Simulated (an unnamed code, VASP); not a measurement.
**WSe2: VASP beside the unnamed code**

File INCAR:

```
SYSTEM = WSe2
ALGO = Normal ; DIPOL = 0.5 0.5 0.645
EDIFF = 1E-6 ; ENCUT = 400
GGA = PS ; GGA_COMPAT = .False.
IDIPOL = 3 ; ISIF = 2
ISMEAR = 0 ; IVDW = 12
LASPH = .True. ; LCHARG = .True.
LDIPOL = .True. ; LELF = .True.
LREAL = .False. ; LVACPOTAV = .True.
LVHAR = .True. ; LWAVE = .False.
NBANDS = 20 ; NELM = 120
NELMDL = -8 ; PREC = Accurate
SIGMA = 0.04
```

File KPOINTS:

```
k-points
0
Gamma
  12 12 1
  0 0 0
```

Contents of POSCAR:

```
WSe2
1.0
    3.2404418038      0.0000000000      0.0000000000
   -1.6202209019      2.8063049216      0.0000000000
    0.0000000000      0.0000000000     25.2891205147
Se W
2 1
Direct
    0.3333333333      0.6666666667      0.5780539877
    0.3333333333      0.6666666667      0.7119483613
    1.0000000000      0.0000000000      0.6456833630
```

Input for the unnamed code:

```yaml
crystal:
  lattice:
    - [3.2404418038, 0.0, 0.0]
    - [-1.6202209019, 2.8063049216, 0.0]
    - [0.0, 0.0, 25.2891205147]
  atoms:
    - { symbol: Se, position: [0.3333333333, 0.6666666667, 0.5780539877] }
    - { symbol: W, position: [1.0, 0.0, 0.645683363] }
    - { symbol: Se, position: [0.3333333333, 0.6666666667, 0.7119483613] }
basis:
  ecutwfc: 420
kpoints:
  mp_grid: { grid: [12, 12, 1] }
hamiltonian:
  xc: pbesol
  dispersion: d3bj
scf:
  occupations: { method: gaussian, width: 0.04 }
  n_extra_bands: 7
  max_iter: 160
output:
  forces: true
  eigenvalues: true
  write_density: true
  write_potential: true
  elf: true
  volumetric_format: npy
efield:
  axis: 3
  dipole_correction: true
```

Alike in both runs: task single point; functional PBEsol; dispersion D3(BJ); k mesh 12 × 12 × 1; occupations gaussian, width 0.04 eV; no spin polarisation.

|  | VASP | unnamed code |
| --- | --- | --- |
| version | VASP 6.6.1 | unnamed code |
| potentials or method | VASP PAW PBE potentials, release 64 (Se, W_sv), cutoff 400 eV | scalar-relativistic, plane waves, PAW |
| valence electrons in the cell | 26 | 46 |

|  | VASP | unnamed code | unnamed code less VASP |
| --- | --- | --- | --- |
| gap on the k mesh at the Fermi level (eV) | 1.60 | 1.60 | -0.001 |
| least direct gap on the mesh (eV) | 1.84 | 1.84 | +0.003 |
| rms of the force components (eV/Å) | 0.222 | 0.232 | +0.0096 |

VASP's potentials were made for PBE, not for PBEsol. VASP's potentials hold 26 valence electrons a cell and the unnamed code's 46, so a difference there can come from the potentials and not from the codes. The unnamed code's warnings: xc potential rough in thin density.

Neither program's run includes spin-orbit coupling.

Time and hardware:

|  | VASP | unnamed code |
| --- | --- | --- |
| wall time | not given | 3.8 s |
| run on | 1 core | 2 threads |
| processor | Intel Xeon Platinum 8488C (Sapphire Rapids) | Intel Xeon 6975P-C (Granite Rapids) |
| launch command | `mpirun -np 1 vasp_std > vasp.out` | `dft run input.yaml --threads 2 --pin off --max-ram 5120MiB --backend cpu --events-out ev --progress --plain --runs-dir out` |

Each time is that of a single run on a host shared with other jobs, which can slow it. A run may also have computed things that aren't shown. The unnamed code was a development build. These times show the scale of the cost.
